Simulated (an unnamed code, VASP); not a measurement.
## SnSe: VASP beside the unnamed code

File INCAR:

```
ALGO = Normal
EDIFF = 1E-6
EDIFFG = -0.005
ENCUT = 600
GGA = PE
IBRION = 2
ISIF = 3
ISMEAR = -1
LASPH = T
LCHARG = F
LREAL = F
LWAVE = F
NELM = 80
NSW = 100
PREC = Accurate
SIGMA = 0.05
```

KPOINTS

```
k-points
0
Gamma
  12 12 12
```

Contents of POSCAR:

```
SnSe
1.0
    0.0000000000      3.0546685047      3.0546685047
    3.0546685047      0.0000000000      3.0546685047
    3.0546685047      3.0546685047      0.0000000000
Sn Se
1 1
Direct
    0.0000000000      0.0000000000      0.0000000000
    0.2500000000      0.2500000000      0.2500000000
```

Input for the unnamed code:

```yaml
crystal:
  lattice:
    - [0.0, 3.0546685047, 3.0546685047]
    - [3.0546685047, 0.0, 3.0546685047]
    - [3.0546685047, 3.0546685047, 0.0]
  atoms:
    - { symbol: Sn, position: [0.0, 0.0, 0.0] }
    - { symbol: Se, position: [0.25, 0.25, 0.25] }
kpoints:
  mp_grid: { grid: [12, 12, 12] }
scf:
  occupations: { method: fermi_dirac, width: 0.05 }
hamiltonian:
  xc: pbe
  pseudopotentials: { kind: paw }
output:
  forces: true
  stress: true
relax:
  f_tol: 0.005
  max_steps: 80
  cell: {}
```

Alike in both runs: task relaxation of cell and atoms; functional PBE; k mesh 12 × 12 × 12; occupations fermi-dirac, width 0.05 eV; no spin polarisation.

|  | VASP | unnamed code |
| --- | --- | --- |
| version | VASP 6.6.1 | unnamed code |
| potentials or method | VASP PAW PBE potentials, release 64 (Sn_d, Se) | PAW with the unnamed code's default frozen-core files, scalar-relativistic |
| plane-wave cutoff (eV) | 600 | 420 |
| valence electrons in the cell | 20 | 30 |

```tsv
	VASP	unnamed code	unnamed code less VASP
relaxed volume (Å³/atom)	38.95	38.92	-0.031
relaxed length of the cell vector where the two differ most in proportion (Å)	4.794	4.793	-0.0013
```

VASP's potentials hold 20 valence electrons a cell and the unnamed code's 30, so a difference there can come from the potentials and not from the codes.

Noted on VASP's run: the volume moved by over 15 %.

Wall times: unnamed code, 1.8 min on one thread of Intel Xeon Platinum 8259CL (Skylake/Cascade Lake). Each time covers all that its run computed. The hosts were shared, and the unnamed code was a development build.
